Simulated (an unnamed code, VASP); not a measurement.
## CaB6 in VASP and in the unnamed code

```
CELL_PARAMETERS angstrom
4.01955 0.00000 0.00000
0.00000 4.01955 0.00000
0.00000 0.00000 4.01955
ATOMIC_POSITIONS crystal
Ca 0.00000 0.00000 0.00000
B 0.20076 0.50000 0.50000
B 0.50000 0.20076 0.50000
B 0.79924 0.50000 0.50000
B 0.50000 0.79924 0.50000
B 0.50000 0.50000 0.20076
B 0.50000 0.50000 0.79924
```

Alike in both runs: task relaxation of the atoms; functional PBE; k mesh 8 × 8 × 8; occupations gaussian, width 0.01 eV; no spin polarisation.

|  | VASP | unnamed code |
| --- | --- | --- |
| version | VASP 6.6.1 | unnamed code |
| potentials or method | VASP PAW PBE potentials, release 64 (Ca_sv, B) | scalar-relativistic, plane waves, PAW |
| plane-wave cutoff (eV) | 520 | 420 |
| valence electrons in the cell | 28 | 28 |

|  | VASP | unnamed code | unnamed code less VASP |
| --- | --- | --- | --- |
| gap on the k mesh at the Fermi level, each at its own relaxed structure (eV) | 0.06 | 0.06 | -0.006 |

The unnamed code's warnings: stress scf threshold loose.

Run times:

- unnamed code: 6.3 s of wall time on 1 thread of an Intel Xeon at 2.3 GHz, started by `dft run input.yaml --threads 1 --pin off --max-ram 2560MiB --backend cpu --events-out ev --progress --plain --runs-dir out`.

Each time is that of a single run on a shared host, so it is rough. The unnamed code's time covers its whole relaxation, of 4 steps. The unnamed code was a development build.
